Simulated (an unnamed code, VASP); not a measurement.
Two plane-wave programs on SiC

INCAR

```
SYSTEM = SiC
PREC = Accurate ; ENCUT = 520
EDIFF = 1E-7 ; ISMEAR = 0
SIGMA = 0.05 ; LREAL = .FALSE.
LASPH = .TRUE. ; NELM = 60
ALGO = Normal ; ISIF = 2
LWAVE = .FALSE. ; LCHARG = .FALSE.
GGA = PE ; NBANDS = 26
```

File KPOINTS:

```
Automatic mesh
0
G
  10 10 3
  0 0 0
```

The input POSCAR:

```
SiC
1.0
   -3.0759982064      0.0000000000      0.0000000000
   -1.5379991032     -2.6638925888      0.0000000000
   -3.0761520063     -1.7760171889     10.0960000000
Si C
4 4
Direct
   -0.1025217917     -0.1025217917      0.6537500000
    0.2308282083      0.2308282083      0.1537500000
    0.0641365417      0.0641365417      0.9037500000
    0.3974865417      0.3974865417      0.4037500000
   -0.2308615417     -0.2308615417      0.8462500000
    0.1024884583      0.1024884583      0.3462500000
    0.6024967917      0.6024967917      0.0962500000
    0.2691467917      0.2691467917      0.5962500000
```

Input for the unnamed code:

```yaml
crystal:
  lattice:
    - [-3.0759982064, 0.0, 0.0]
    - [-1.5379991032, -2.6638925888, 0.0]
    - [-3.0761520063, -1.7760171889, 10.096]
  atoms:
    - { symbol: Si, position: [-0.1025217917, -0.1025217917, 0.65375] }
    - { symbol: Si, position: [0.2308282083, 0.2308282083, 0.15375] }
    - { symbol: Si, position: [0.0641365417, 0.0641365417, 0.90375] }
    - { symbol: Si, position: [0.3974865417, 0.3974865417, 0.40375] }
    - { symbol: C, position: [-0.2308615417, -0.2308615417, 0.84625] }
    - { symbol: C, position: [0.1024884583, 0.1024884583, 0.34625] }
    - { symbol: C, position: [0.6024967917, 0.6024967917, 0.09625] }
    - { symbol: C, position: [0.2691467917, 0.2691467917, 0.59625] }
basis:
  ecutwfc: 420
kpoints:
  mp_grid: { grid: [10, 10, 3] }
hamiltonian:
  xc: pbe
scf:
  occupations: { method: gaussian, width: 0.05 }
output:
  forces: true
  stress: true
  eigenvalues: true
```

Alike in both runs: task single point; functional PBE; k mesh 10 × 10 × 3; occupations gaussian, width 0.05 eV; no spin polarisation.

|  | VASP | unnamed code |
| --- | --- | --- |
| version | VASP 6.6.1 | unnamed code |
| potentials or method | VASP PAW PBE potentials, release 64 (Si, C) | scalar-relativistic, plane waves, PAW |
| plane-wave cutoff (eV) | 520 | 420 |
| valence electrons in the cell | 32 | 32 |

VASP gave:

| Property | Result |
| --- | --- |
| gap on the k mesh at the Fermi level (eV) | 0.47 |
| least direct gap on the mesh (eV) | 1.06 |
| pressure (GPa) | 4.2 |
| traceless stress, the component that is largest in VASP (GPa) | 9.10 |
| rms of the force components (eV/Å) | 0.551 |

What did the unnamed code give for the same quantities?

gap on the k mesh at the Fermi level (eV): 0.47; least direct gap on the mesh (eV): 1.07; pressure (GPa): 4.2; traceless stress, the component that is largest in VASP (GPa): 9.12; rms of the force components (eV/Å): 0.552.

Atom by atom the forces differ by 0.004 eV/Å (rms over components).

Cost of the runs:

|  | unnamed code | VASP |
| --- | --- | --- |
| wall time | 8.4 s | not given |
| run on | 2 threads | 1 core |
| processor | Arm Neoverse V1 | Intel Xeon Platinum 8375C (Ice Lake) |
| launch command | `dft run input.yaml --threads 2 --pin off --max-ram 5120MiB --backend cpu --events-out ev --progress --plain --runs-dir out` | `mpirun -np 1 vasp_std > vasp.out` |

Each time is that of a single run on a shared host, so it is rough. A run may also have computed things that aren't shown. The unnamed code was a development build.
